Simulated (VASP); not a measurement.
# Ni (Fm-3m) in VASP: notebook

Ni is run at these levels: LDA; tasks: single point.

Program: VASP 6.6.1. These are calculated values, not measurements. Logs are shortened: lines on timing, memory, paths and dates and some standing lists are left out, and cuts for length are marked.

### 1 The cell of the first run

It takes space group Fm-3m (No. 225, cubic). The conventional cell has a = 3.424 Å, b = 3.424 Å, c = 3.424 Å, α = 90.00°, β = 90.00°, γ = 90.00°. Ni (site symmetry m-3m) has 12 Ni at 2.42 Å within 3.2 Å.

### 2 Single point, LDA

INCAR

```
SYSTEM = Ni
PREC = Accurate
ENCUT = 520
EDIFF = 1E-6
ISMEAR = 0
SIGMA = 0.05
LREAL = .FALSE.
LASPH = .TRUE.
NELM = 80
ALGO = Normal
ISIF = 2
LWAVE = .FALSE.
LCHARG = .FALSE.
NBANDS = 11
```

KPOINTS

```
Automatic mesh
0
G
  20 20 20
  0 0 0
```

POSCAR

```
Ni
1.0
    0.0000000000      1.7121051126      1.7121051126
    1.7121051126      0.0000000000      1.7121051126
    1.7121051126      1.7121051126      0.0000000000
Ni
1
Direct
    0.0000000000      0.0000000000      0.0000000000
```

Potentials or basis: VASP PAW LDA potentials, release 64 (Ni).

Command:

```bash
cat potpaw_LDA.64/Ni/POTCAR > POTCAR
mpirun -np 1 vasp_std > vasp.out
```

OUTCAR:

```text
SYSTEM = Ni
   PREC = Accurate
   ENCUT = 520
   EDIFF = 1E-6
   ISMEAR = 0
   LREAL = .FALSE.
   LASPH = .TRUE.
   NELM = 80
   ISIF = 2

 ion  position               nearest neighbor table
   1  0.000  0.000  0.000-

  LATTYP: Found a face centered cubic cell.
 ALAT       =     3.4242102252

  Lattice vectors:

 A1 = (   0.0000000000,   1.7121051126,   1.7121051126)
 A2 = (   1.7121051126,   0.0000000000,   1.7121051126)
 A3 = (   1.7121051126,   1.7121051126,   0.0000000000)

Analysis of symmetry for initial positions (statically):
=====================================================================
 Subroutine PRICEL returns:
 Original cell was already a primitive cell.

 Routine SETGRP: Setting up the symmetry group for a
 face centered cubic supercell.

 Subroutine GETGRP returns: Found 48 space group operations
 (whereof 48 operations were pure point group operations)
 out of a pool of 48 trial point group operations.

The static configuration has the point symmetry O_h .

Analysis of symmetry for dynamics (positions and initial velocities):
=====================================================================
 Subroutine PRICEL returns:
 Original cell was already a primitive cell.

 Routine SETGRP: Setting up the symmetry group for a
 face centered cubic supercell.

 Subroutine GETGRP returns: Found 48 space group operations
 (whereof 48 operations were pure point group operations)
 out of a pool of 48 trial point group operations.

The dynamic configuration has the point symmetry O_h .

 Subroutine INISYM returns: Found 48 space group operations
 (whereof 48 operations are pure point group operations),
 and found     1 'primitive' translations

----------------------------------------------------------------------------------------

                                     Primitive cell

  volume of cell :      10.0374

  direct lattice vectors                    reciprocal lattice vectors
     0.000000000  1.712105113  1.712105113    -0.292038144  0.292038144  0.292038144
     1.712105113  0.000000000  1.712105113     0.292038144 -0.292038144  0.292038144
     1.712105113  1.712105113  0.000000000     0.292038144  0.292038144 -0.292038144

  length of vectors
     2.421282270  2.421282270  2.421282270     0.505824904  0.505824904  0.505824904

  position of ions in fractional coordinates (direct lattice)
     0.000000000  0.000000000  0.000000000

  ion indices of the primitive-cell ions
   primitive index   ion index
                 1           1

[... 75 lines left out ...]
   IBRION =     -1    ionic relax: 0-MD 1-quasi-New 2-CG
   NFREE  =      0    steps in history (QN), initial steepest desc. (CG)
   ISIF   =      2    stress and relaxation
   ISYM   =      2    0-nonsym 1-usesym 2-fastsym
   POTIM  = 0.5000    time-step for ionic-motion
   TEBEG  =    0.0;   TEEND  =   0.0 temperature during run
   PSTRESS=    0.0 pullay stress
   NELECT =      10.0000    total number of electrons
   NUPDOWN=      -1.0000    fix difference up-down
   EMIN   =  10.00;   EMAX   =-10.00  energy-range for DOS
   EFERMI =   0.00;   METHOD = LEGACY
   ISMEAR =     0;   SIGMA  =   0.05  broadening in eV -4-tet -1-fermi 0-gaus
   EFERMI_NEDOS =   21; number of points for ismear=-14 and -15
   IALGO  =     38    algorithm
   IMIX   =      4    mixing-type and parameters
     AMIX     =   0.40;   BMIX     =  1.00
     AMIX_MAG =   1.60;   BMIX_MAG =  1.00
  volume/ion in A,a.u.               =      10.04        67.74
  Fermi-wavevector in a.u.,A,eV,Ry     =   1.635063  3.089820 36.374223  2.673430
  Thomas-Fermi vector in A             =   2.726598
   LORBIT       =      0    0 simple, 1 ext, 2 COOP (PROOUT), +10 PAW based schemes
   GGA     = CA    functional components
   LHFCALC =     F    Hartree Fock is set to
   AEXX    =    0.0000 exact exchange contribution
   IVDW    =     0    specifies the selected vdW correction
   LEPSILON=     F    determine dielectric tensor
   LRPA    =     F    only Hartree local field effects (RPA)
 non-spin polarized calculation
 Gauss-broadening in eV      SIGMA  =   0.05
  energy-cutoff  :      520.00
  volume of cell :       10.04
 maximum number of plane-waves:       290
 NGX is ok and might be reduce to    18
   NGX =  9   NGY =  9   NGZ =  9

 number of electron      10.0000000 magnetization

 number of electron       9.9999991 magnetization

 Free energy of the ion-electron system (eV)
  ---------------------------------------------------
  ext. energy  EPLUGINS =         0.00000000
  ---------------------------------------------------
  free energy    TOTEN  =        -6.54480356 eV

  energy without entropy =       -6.54008095  energy(sigma->0) =       -6.54244225

 E-fermi :  10.0647     XC(G=0): -14.0964

 val. band max:       10.0604227870   @ k =  -0.3500   0.0500   0.0000
 cond. band min:      10.0647360593   @ k =  -0.4500   0.2500   0.0500
 fundamental gap:      0.0043132723
 Fermi energy:        10.0646567535

 k-point     1 :       0.0000    0.0000    0.0000
  band No.  band energies     occupation
      1       0.6902      2.00000
      2       7.9706      2.00000
      3       7.9706      2.00000
      4       7.9706      2.00000
      5       9.2500      2.00000
      6       9.2500      2.00000
      7      34.6701      0.00000
      8      39.1033      0.00000
      9      39.1033      0.00000
     10      39.1033      0.00000
     11      42.4272      0.00000
[... 309 lines left out ...]
 k-point    24 :      -0.3500    0.0500    0.0000
  band No.  band energies     occupation
      1       4.7647      2.00000
      2       8.0148      2.00000
      3       8.0734      2.00000
      4       8.0799      2.00000
      5       9.6865      2.00000
      6      10.0604      1.09532
      7      20.2090      0.00000
      8      32.8607      0.00000
      9      35.4468      0.00000
     10      37.6291      0.00000
     11      39.5734      0.00000

 [... further k-points ...]
[... 5 lines left out ...]
  --------------------------------------------------------------------------------------
  -------------------------------------------------------------------------------------
  Total       -0.0966225     -0.0966225     -0.0966225      0.0000000     -0.0000000      0.0000000
  in kB      -15.4229586    -15.4229586    -15.4229586      0.0000000     -0.0000000      0.0000000
  external PRESSURE =     -15.4229586 kB  Pullay stress =       0.0000000 kB

 VOLUME and BASIS-vectors are now :
 -----------------------------------------------------------------------------
  energy-cutoff  :      520.00
  volume of cell :       10.04
      direct lattice vectors                 reciprocal lattice vectors
     0.000000000  1.712105113  1.712105113    -0.292038144  0.292038144  0.292038144
     1.712105113  0.000000000  1.712105113     0.292038144 -0.292038144  0.292038144
     1.712105113  1.712105113  0.000000000     0.292038144  0.292038144 -0.292038144

 POSITION                                       TOTAL-FORCE (eV/Angst)
 -----------------------------------------------------------------------------------
      0.00000      0.00000      0.00000        -0.000000     -0.000000     -0.000000
 -----------------------------------------------------------------------------------
    total drift:                                0.000000      0.000000      0.000000

  FREE ENERGIE OF THE ION-ELECTRON SYSTEM (eV)
  ---------------------------------------------------
  free  energy   TOTEN  =        -6.5448035619 eV

  energy  without entropy=       -6.5400809466  energy(sigma->0) =       -6.54244225
```

OSZICAR:

```text
N       E                     dE             d eps       ncg     rms          rms(c)
DAV:   1     0.283793787824E+02    0.28379E+02   -0.49756E+03  5780   0.128E+03
DAV:   2    -0.671214407195E+01   -0.35092E+02   -0.33287E+02  5849   0.176E+02
DAV:   3    -0.766829743558E+01   -0.95615E+00   -0.94824E+00  6315   0.338E+01
DAV:   4    -0.767569122148E+01   -0.73938E-02   -0.73916E-02  6342   0.267E+00
DAV:   5    -0.767582968086E+01   -0.13846E-03   -0.13846E-03  6399   0.348E-01    0.108E+01
DAV:   6    -0.687084856418E+01    0.80498E+00   -0.14923E+01  6856   0.559E+01    0.551E+00
DAV:   7    -0.656942262582E+01    0.30143E+00   -0.24160E+00  6778   0.212E+01    0.196E+00
DAV:   8    -0.654716781332E+01    0.22255E-01   -0.28028E-02  8253   0.157E+00    0.531E-01
DAV:   9    -0.654480208811E+01    0.23657E-02   -0.21005E-03  8249   0.322E-01    0.484E-02
DAV:  10    -0.654480008464E+01    0.20035E-05   -0.38815E-05  7843   0.501E-02    0.377E-02
DAV:  11    -0.654480356477E+01   -0.34801E-05   -0.11058E-06  4934   0.136E-02    0.252E-03
DAV:  12    -0.654480356193E+01    0.28440E-08   -0.74763E-08  3089   0.228E-03
   1 F= -.65448036E+01 E0= -.65424423E+01  d E =-.472262E-02
```

Run time: 14 s. Hardware: 1 thread of Intel Xeon Platinum 8375C at 2.90GHz (Ice Lake), shared host; peak memory 0.13 GiB.

What came out:

```
Free energy            : -6.5448 eV
Pressure               : -1.5 GPa
Band gap on the k mesh : zero (band 5 reaches 10.27 eV, above the bottom of band 6 at 9.20 eV)
```

Levels at points of the mesh, in eV from the Fermi level:
```csv
k point,band 2,band 3,band 4,band 5,band 6,band 7,band 8,band 9
"(0.00, 0.00, 0.00)",-2.09,-2.09,-2.09,-0.81,-0.81,24.61,29.04,29.04
"(0.50, 0.00, 0.00)",-2.13,-2.13,-0.23,0.01,0.01,6.67,23.08,26.21
"(0.50, 0.50, 0.00)",-4.16,0.01,0.20,0.20,2.69,10.33,15.73,15.73
```

Caveat: the run has no spin polarisation. Spin polarisation is off, so any magnetic state and its effect on volume and gap are missing.

### 3 Single point, LDA, collinear spin, ferromagnetic start

This run uses another cell than the first one, of 9.81 Å³/atom, 0.978 times its volume.

INCAR

```
PREC = Accurate ; ENCUT = 520
EDIFF = 1E-6 ; ISMEAR = 0
SIGMA = 0.05 ; LREAL = False
LASPH = True ; NELM = 150
ALGO = Normal ; ISIF = 2
LWAVE = False ; LCHARG = False
ISPIN = 2 ; MAGMOM = 0.72
LORBIT = 11 ; LMAXMIX = 4
GGA = CA ; NBANDS = 15
```

KPOINTS

```
Automatic mesh
0
Gamma
  20 20 20
```

POSCAR

```
Ni
1.0
    0.0000000000      1.6992613169      1.6992613169
    1.6992613169      0.0000000000      1.6992613169
    1.6992613169      1.6992613169      0.0000000000
Ni
1
Direct
    0.0000000000      0.0000000000      0.0000000000
```

Potentials or basis: VASP PAW LDA potentials, release 64 (Ni).

Command:

```bash
cat potpaw_LDA.64/Ni/POTCAR > POTCAR
mpirun -np 1 vasp_std > vasp.out
```

Wall time 46 s (1 thread of Intel Xeon Platinum 8375C at 2.90GHz (Ice Lake), shared host); peak memory 0.16 GiB.

The run converged. Its results:

```
Free energy                                           : -6.5761 eV
Pressure                                              : 5.8 GPa
Net moment                                            : 0.61 μB per cell
Site moments                                          : Ni +0.60 μB
Valence electrons inside the program's atomic spheres : Ni 9.52
```

Levels at points of the mesh, in eV from the Fermi level:
Spin up:
| k point | band 3 | band 4 | band 5 | band 6 | band 7 | band 8 |
| --- | --- | --- | --- | --- | --- | --- |
| (0.00, 0.00, 0.00) | -2.65 | -2.65 | -1.31 | -1.31 | 24.63 | 29.22 |
| (0.50, 0.00, 0.00) | -2.66 | -0.50 | -0.50 | -0.45 | 6.49 | 23.11 |
| (0.50, 0.50, 0.00) | -0.47 | -0.31 | -0.31 | 2.51 | 10.23 | 15.75 |
Spin down:
```csv
k point,band 1,band 2,band 3,band 4,band 5,band 6,band 7,band 8,band 9,band 10
"(0.00, 0.00, 0.00)",-9.68,-2.03,-2.03,-2.03,-0.74,-0.74,24.63,29.27,29.27,29.27
"(0.50, 0.00, 0.00)",-5.02,-2.10,-2.10,-0.41,0.16,0.16,6.88,23.09,26.52,26.52
"(0.50, 0.50, 0.00)",-4.93,-4.22,0.13,0.40,0.40,2.58,10.52,15.83,15.83,21.41
```

### 4 Single point, LDA, collinear spin, ferromagnetic start

INCAR

```
PREC = Accurate
ENCUT = 520
EDIFF = 1E-7
ISMEAR = 0
SIGMA = 0.05
LREAL = False
LASPH = True
NELM = 150
ALGO = Normal
ISIF = 2
LWAVE = False
LCHARG = False
ISPIN = 2
MAGMOM = 0.7
LORBIT = 11
LMAXMIX = 4
NBANDS = 15
```

KPOINTS is that of step 3.

POSCAR

```
Ni
1.0
    0.0000000000      1.7121051126      1.7121051126
    1.7121051126      0.0000000000      1.7121051126
    1.7121051126      1.7121051126      0.0000000000
Ni
1
Direct
    0.0000000000      0.0000000000      0.0000000000
```

Potentials or basis: VASP PAW LDA potentials, release 64 (Ni).

Command:

```bash
cat potpaw_LDA.64/Ni/POTCAR > POTCAR
mpirun -np 1 vasp_std > vasp.out
```

OUTCAR:

```text
PREC = Accurate
   ENCUT = 520
   EDIFF = 1E-7
   ISMEAR = 0
   LREAL = False
   LASPH = True
   NELM = 150
   ISIF = 2
   ISPIN = 2
   LORBIT = 11

 ion  position               nearest neighbor table
   1  0.000  0.000  0.000-

  LATTYP: Found a face centered cubic cell.
 ALAT       =     3.4242102252

  Lattice vectors:

 A1 = (   0.0000000000,   1.7121051126,   1.7121051126)
 A2 = (   1.7121051126,   0.0000000000,   1.7121051126)
 A3 = (   1.7121051126,   1.7121051126,   0.0000000000)

Analysis of symmetry for initial positions (statically):
=====================================================================
 Subroutine PRICEL returns:
 Original cell was already a primitive cell.

 Routine SETGRP: Setting up the symmetry group for a
 face centered cubic supercell.

 Subroutine GETGRP returns: Found 48 space group operations
 (whereof 48 operations were pure point group operations)
 out of a pool of 48 trial point group operations.

The static configuration has the point symmetry O_h .

Analysis of symmetry for dynamics (positions and initial velocities):
=====================================================================
 Subroutine PRICEL returns:
 Original cell was already a primitive cell.

 Routine SETGRP: Setting up the symmetry group for a
 face centered cubic supercell.

 Subroutine GETGRP returns: Found 48 space group operations
 (whereof 48 operations were pure point group operations)
 out of a pool of 48 trial point group operations.

The dynamic configuration has the point symmetry O_h .

Analysis of structural, dynamic, and magnetic symmetry:
=====================================================================
 Subroutine PRICEL returns:
 Original cell was already a primitive cell.

 Routine SETGRP: Setting up the symmetry group for a
 face centered cubic supercell.

 Subroutine GETGRP returns: Found 48 space group operations
 (whereof 48 operations were pure point group operations)
 out of a pool of 48 trial point group operations.

The overall configuration has the point symmetry O_h .

 Subroutine INISYM returns: Found 48 space group operations
 (whereof 48 operations are pure point group operations),
 and found     1 'primitive' translations

[... 154 lines left out ...]
      1       0.6675      1.00000
      2       7.6517      1.00000
      3       7.6517      1.00000
      4       7.6517      1.00000
      5       8.9467      1.00000
      6       8.9467      1.00000
      7      34.6788      0.00000
      8      39.0786      0.00000
      9      39.0786      0.00000
     10      39.0786      0.00000
     11      42.3398      0.00000
     12      42.3398      0.00000
     13      42.3398      0.00000
     14      45.3084      0.00000
[... 403 lines left out ...]
      4       7.9005      1.00000
      5       9.3536      1.00000
      6       9.7417      1.00000
      7      20.0744      0.00000
      8      32.8354      0.00000
      9      35.4057      0.00000
     10      37.5602      0.00000
     11      39.5087      0.00000
     12      41.4181      0.00000
     13      46.0125      0.00000
     14      52.9245      0.00000
     15      54.0147      0.00000

 [... further k-points ...]

 spin component 2

 k-point     1 :       0.0000    0.0000    0.0000
  band No.  band energies     occupation
      1       0.7159      1.00000
      2       8.2706      1.00000
      3       8.2706      1.00000
      4       8.2706      1.00000
      5       9.5180      1.00000
      6       9.5180      1.00000
      7      34.6694      0.00000
      8      39.1284      0.00000
      9      39.1284      0.00000
     10      39.1284      0.00000
     11      42.5150      0.00000
     12      42.5150      0.00000
     13      42.5150      0.00000
     14      45.2920      0.00000
[... 403 lines left out ...]
      4       8.3494      1.00000
      5       9.9926      1.00000
      6      10.3557      0.00020
      7      20.3415      0.00000
      8      32.8883      0.00000
      9      35.4905      0.00000
     10      37.6972      0.00000
     11      39.6359      0.00000
     12      41.5266      0.00000
     13      46.1516      0.00000
     14      53.0538      0.00000
     15      54.6026      0.00000

 [... further k-points ...]
[... 5 lines left out ...]
  --------------------------------------------------------------------------------------
  -------------------------------------------------------------------------------------
  Total       -0.0140540     -0.0140540     -0.0140540     -0.0000000      0.0000000      0.0000000
  in kB       -2.2433104     -2.2433104     -2.2433104     -0.0000000      0.0000000      0.0000000
  external PRESSURE =      -2.2433104 kB  Pullay stress =       0.0000000 kB

 VOLUME and BASIS-vectors are now :
 -----------------------------------------------------------------------------
  energy-cutoff  :      520.00
  volume of cell :       10.04
      direct lattice vectors                 reciprocal lattice vectors
     0.000000000  1.712105113  1.712105113    -0.292038144  0.292038144  0.292038144
     1.712105113  0.000000000  1.712105113     0.292038144 -0.292038144  0.292038144
     1.712105113  1.712105113  0.000000000     0.292038144  0.292038144 -0.292038144

 POSITION                                       TOTAL-FORCE (eV/Angst)
 -----------------------------------------------------------------------------------
      0.00000      0.00000      0.00000        -0.000000     -0.000000     -0.000000
 -----------------------------------------------------------------------------------
    total drift:                                0.000000     -0.000000     -0.000000

  FREE ENERGIE OF THE ION-ELECTRON SYSTEM (eV)
  ---------------------------------------------------
  free  energy   TOTEN  =        -6.5799730366 eV

  energy  without entropy=       -6.5780864450  energy(sigma->0) =       -6.57902974

 total charge

# of ion       s       p       d       tot
------------------------------------------
    1        0.536   0.572   8.366   9.474

 magnetization (x)

# of ion       s       p       d       tot
------------------------------------------
    1       -0.005  -0.019   0.629   0.606
```

stdout:

```text
POSCAR found type information on POSCAR Ni
 POSCAR found :  1 types and       1 ions
 scaLAPACK will be used
 LDA part: xc-table for (Slater(with rela. corr.)+CA(PZ))
 , standard interpolation
 POSCAR, INCAR and KPOINTS ok, starting setup
 FFT: planning ... GRIDC
 FFT: planning ... GRID_SOFT
 FFT: planning ... GRID
 WAVECAR not read
 entering main loop
```

Wall time 49 s (1 thread of Intel Xeon Platinum 8375C at 2.90GHz (Ice Lake), shared host); peak memory 0.16 GiB.

What came out:

```
Free energy                                           : -6.5800 eV
Pressure                                              : -0.2 GPa
Net moment                                            : 0.61 μB per cell
Site moments                                          : Ni +0.61 μB
Valence electrons inside the program's atomic spheres : Ni 9.47
```

(Part 1 of 2 ends here.)
